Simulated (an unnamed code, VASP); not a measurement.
## Two plane-wave programs on C

```
C
1.0
     1.22805   -2.12706    0.00000
     1.22805    2.12706    0.00000
     0.00000    0.00000    7.17327
C
4
Direct
  0.08338 0.91662 0.75314
  0.58338 0.41662 0.24686
  0.91662 0.08338 0.24686
  0.41662 0.58338 0.75314
```

Alike in both runs: task relaxation of cell and atoms; functional PBE; k mesh 21 × 21 × 8; occupations gaussian, width 0.1 eV; no spin polarisation.

|  | VASP | unnamed code |
| --- | --- | --- |
| version | VASP 6.6.1 | unnamed code |
| potentials or method | VASP PAW PBE potentials, release 64 (C), cutoff 600 eV | scalar-relativistic, plane waves, PAW |
| valence electrons in the cell | 16 | 16 |

|  | VASP | unnamed code | unnamed code less VASP |
| --- | --- | --- | --- |
| gap on the k mesh at the Fermi level, each at its own relaxed structure (eV) | none | none | - |
| relaxed volume (Å³/atom) | 10.80 | 11.25 | +0.447 |
| relaxed cell length with the largest relative difference (Å) | 8.196 | 8.540 | +0.3441 |

A gap of «none» marks a metal or a gap that the smearing closes.

Noted on VASP's run: the volume moved by over 15 %.
